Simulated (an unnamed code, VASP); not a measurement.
Nb: VASP beside the unnamed code

POSCAR

```
Nb
1.0
    6.6171497896      0.0000000000      0.0000000000
    0.0000000000      6.6171497896      0.0000000000
    0.0000000000      0.0000000000      6.6171497896
Nb
16
Direct
    0.0000000000      0.0000000000      0.0000000000
    0.2500000000      0.2500000000      0.2500000000
    0.0000000000      0.0000000000      0.5000000000
    0.2500000000      0.2500000000      0.7500000000
    0.0000000000      0.5000000000      0.0000000000
    0.2500000000      0.7500000000      0.2500000000
    0.0000000000      0.5000000000      0.5000000000
    0.2500000000      0.7500000000      0.7500000000
    0.5000000000      0.0000000000      0.0000000000
    0.7500000000      0.2500000000      0.2500000000
    0.5000000000      0.0000000000      0.5000000000
    0.7500000000      0.2500000000      0.7500000000
    0.5000000000      0.5000000000      0.0000000000
    0.7500000000      0.7500000000      0.2500000000
    0.5000000000      0.5000000000      0.5000000000
    0.7500000000      0.7500000000      0.7500000000
```

File INCAR.step1:

```
SYSTEM = Nb
PREC     = Accurate       ! precision mode
ENCUT    = 520            ! plane-wave cutoff, eV
ISMEAR   = 1              ! smearing method
SIGMA    = 0.1            ! smearing width, eV
LREAL    = Auto         
LASPH    = .True.         ! aspherical terms in the spheres
NELM     = 80             ! most SCF steps
NBANDS   = 118            ! bands
GGA      = PE             ! functional
ALGO     = Normal         ! electronic algorithm
EDIFF    = 1E-4           ! SCF threshold, eV
LWAVE    = .True.         ! write WAVECAR
LCHARG   = .False.        ! write CHGCAR
```

The input INCAR.step2:

```
SYSTEM = Nb
PREC     = Accurate       ! precision mode
ENCUT    = 520            ! plane-wave cutoff, eV
EDIFF    = 1E-7           ! SCF threshold, eV
ISMEAR   = 1              ! smearing method
SIGMA    = 0.1            ! smearing width, eV
LREAL    = Auto         
LASPH    = .True.         ! aspherical terms in the spheres
NELM     = 80             ! most SCF steps
ALGO     = Normal         ! electronic algorithm
ISIF     = 2              ! what is computed and relaxed
LWAVE    = .False.        ! write WAVECAR
LCHARG   = .False.        ! write CHGCAR
METAGGA  = R2SCAN         ! meta-GGA
LMIXTAU  = .True.       
NBANDS   = 118            ! bands
ISTART   = 1
```

File KPOINTS:

```
Automatic mesh
0
Gamma
  3 3 3
  0 0 0
```

Input for the unnamed code:

```yaml
crystal:
  lattice:
    - [6.6171497896, 0.0, 0.0]
    - [0.0, 6.6171497896, 0.0]
    - [0.0, 0.0, 6.6171497896]
  atoms:
    - { symbol: Nb, position: [0.0, 0.0, 0.0] }
    - { symbol: Nb, position: [0.25, 0.25, 0.25] }
    - { symbol: Nb, position: [0.0, 0.0, 0.5] }
    - { symbol: Nb, position: [0.25, 0.25, 0.75] }
    - { symbol: Nb, position: [0.0, 0.5, 0.0] }
    - { symbol: Nb, position: [0.25, 0.75, 0.25] }
    - { symbol: Nb, position: [0.0, 0.5, 0.5] }
    - { symbol: Nb, position: [0.25, 0.75, 0.75] }
    - { symbol: Nb, position: [0.5, 0.0, 0.0] }
    - { symbol: Nb, position: [0.75, 0.25, 0.25] }
    - { symbol: Nb, position: [0.5, 0.0, 0.5] }
    - { symbol: Nb, position: [0.75, 0.25, 0.75] }
    - { symbol: Nb, position: [0.5, 0.5, 0.0] }
    - { symbol: Nb, position: [0.75, 0.75, 0.25] }
    - { symbol: Nb, position: [0.5, 0.5, 0.5] }
    - { symbol: Nb, position: [0.75, 0.75, 0.75] }
basis:
  ecutwfc: 500
  xc_grid: 2
hamiltonian:
  xc: r2scan
  pseudopotentials: { kind: paw, paw: { folder: soft_1 } }
kpoints:
  mp_grid: { grid: [3, 3, 3] }
scf:
  occupations: { method: methfessel_paxton, width: 0.1 }
  max_iter: 120
output:
  forces: true
  stress: true
```

Alike in both runs: task single point; functional r2SCAN; k mesh 3 × 3 × 3; occupations methfessel-paxton of order 1, width 0.1 eV; no spin polarisation.

|  | VASP | unnamed code |
| --- | --- | --- |
| version | VASP 6.6.1 | unnamed code |
| potentials or method | VASP PAW PBE potentials, release 64 (Nb_sv) | plane-wave PAW DFT |
| plane-wave cutoff (eV) | 520 | 500 |
| valence electrons in the cell | 208 | 208 |

```tsv
	VASP	unnamed code	unnamed code less VASP
pressure (GPa)	-2.5	-2.2	+0.26
```

VASP's potentials were made for PBE, not for r2SCAN. The functional is the same, so the differences come from potentials, cutoffs and numerics.

Time and hardware:

|  | VASP | unnamed code |
| --- | --- | --- |
| wall time | not given | 9 s |
| run on | 1 core | 2 threads |
| processor | Intel Xeon 8259CL | AMD EPYC 7R13 (Zen 3) |
| GPUs | none | 1 NVIDIA H100 GPU |
| launch command | `mpirun -np 1 vasp_std > vasp.out` | not recorded |

Each time is that of a single run on a host shared with other jobs, which can slow it. A run may also have computed things that aren't shown. The unnamed code was a development build. These times show the scale of the cost.
